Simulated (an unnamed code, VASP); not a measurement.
ZnS: VASP beside the unnamed code

```
CELL_PARAMETERS angstrom
2.70465 -2.70465 0.00000
2.70465 0.00000 -2.70465
5.95023 4.86837 5.40930
ATOMIC_POSITIONS crystal
Zn 0.64166 0.66667 0.12503
Zn 0.84166 0.00000 0.79170
Zn 0.24166 0.33333 0.45837
S 0.49166 0.66667 0.87503
S 0.89166 0.00000 0.54170
S 0.29166 0.33333 0.20837
```

Alike in both runs: task single point; functional LDA; k mesh 8 × 8 × 3; occupations gaussian, width 0.05 eV; no spin polarisation.

|  | VASP | unnamed code |
| --- | --- | --- |
| version | VASP 6.6.1 | unnamed code |
| potentials or method | VASP PAW LDA potentials, release 64 (Zn, S) | scalar-relativistic, plane waves, PAW |
| plane-wave cutoff (eV) | 520 | 420 |
| valence electrons in the cell | 54 | 54 |

```csv
,VASP,unnamed code,unnamed code less VASP
gap on the k mesh at the Fermi level (eV),1.60,1.57,-0.029
least direct gap on the mesh (eV),1.60,1.57,-0.029
pressure (GPa),-4.9,-5.1,-0.21
"traceless stress, the component that is largest in VASP (GPa)",-1.84,-1.85,-0.008
rms of the force components (eV/Å),0.182,0.182,0.0000
```

LDA's correlation is that of Perdew and Zunger in VASP and of Perdew and Wang (1992) in the unnamed code. Atom by atom the forces differ by 0.002 eV/Å (rms over components).

Run times:

|  | VASP | unnamed code |
| --- | --- | --- |
| wall time | not given | 8.1 s |
| run on | 1 core | 2 threads |
| processor | Intel Xeon 6975P-C (Granite Rapids) | AMD EPYC 9R45 (Zen 5) |
| launch command | `mpirun -np 1 vasp_std > vasp.out` | `dft run input.yaml --threads 2 --pin off --max-ram 5120MiB --backend cpu --events-out ev --progress --plain --runs-dir out` |

Each time is that of a single run on a shared host, so it is rough. A run may also have computed things that aren't shown. The unnamed code was a development build.
